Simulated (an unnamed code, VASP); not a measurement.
Two plane-wave programs on PbO

File INCAR:

```
SYSTEM = PbO
PREC = Accurate ; ENCUT = 1000
EDIFF = 1E-8 ; ISMEAR = -1
SIGMA = 0.03 ; LREAL = .False.
LASPH = .True. ; NELM = 120
ALGO = Normal ; ISIF = 2
LWAVE = .False. ; LCHARG = .False.
LEFG = .True. ; NBANDS = 28
GGA_COMPAT = .False.
```

File KPOINTS:

```
regular mesh
0
Gamma
  7 7 6
  0 0 0
```

POSCAR

```
PbO
1.0
    3.9876040837      0.0000000000      0.0000000000
    0.0000000000      3.9876040837      0.0000000000
    0.0000000000      0.0000000000      5.0386845080
Pb O
2 2
Direct
    0.0000000000      0.5000000000      0.2351000000
    0.5000000000      0.0000000000      0.7649000000
    0.0000000000      0.0000000000      0.0000000000
    0.5000000000      0.5000000000      0.0000000000
```

Input for the unnamed code:

```yaml
crystal:
  lattice:
    - [3.9876040837, 0.0, 0.0]
    - [0.0, 3.9876040837, 0.0]
    - [0.0, 0.0, 5.038684508]
  atoms:
    - { symbol: Pb, position: [0.0, 0.5, 0.2351] }
    - { symbol: Pb, position: [0.5, 0.0, 0.7649] }
    - { symbol: O, position: [0.0, 0.0, 0.0] }
    - { symbol: O, position: [0.5, 0.5, 0.0] }
kpoints:
  mp_grid: { grid: [7, 7, 6] }
scf:
  occupations: { method: fermi_dirac, width: 0.03 }
hamiltonian:
  xc: lda
  pseudopotentials: { kind: paw }
output:
  forces: true
  stress: true
  eigenvalues: true
  efg: { contact_densities: true }
```

Alike in both runs: task electric field gradients; functional LDA; k mesh 7 × 7 × 6; occupations fermi-dirac, width 0.03 eV; no spin polarisation.

|  | VASP | unnamed code |
| --- | --- | --- |
| version | VASP 6.6.1 | unnamed code |
| potentials or method | VASP PAW LDA potentials, release 64 (Pb_d, O_h) | PAW with the unnamed code's default frozen-core files, scalar-relativistic |
| plane-wave cutoff (eV) | 1000 | 420 |
| valence electrons in the cell | 40 | 40 |

The unnamed code gave:

```
gap on the k mesh at the Fermi level (eV)            : 1.48
rms of the force components (eV/Å)                   : 0.123
size of Vzz on the site where it differs most (V/Å²) : 212.0
```

Q: What did VASP give for the same quantities?

A: gap on the k mesh at the Fermi level (eV): 1.46; rms of the force components (eV/Å): 0.097; size of Vzz on the site where it differs most (V/Å²): 222.2.

LDA's correlation is that of Perdew and Zunger in VASP and of Perdew and Wang (1992) in the unnamed code. Atom by atom the forces differ by 0.026 eV/Å (rms over components).

Neither program's run includes spin-orbit coupling.

Cost of the runs:

- unnamed code: 6.2 s of wall time on 1 thread of an Arm Neoverse V2, started by `dft run input.yaml --threads 1 --pin off --max-ram 4096MiB --backend cpu --events-out ev --progress --plain --runs-dir out`.

Each time is that of a single run on a shared host, so it is rough. A run may also have computed things that aren't shown. The unnamed code was a development build. These times show the scale of the cost.
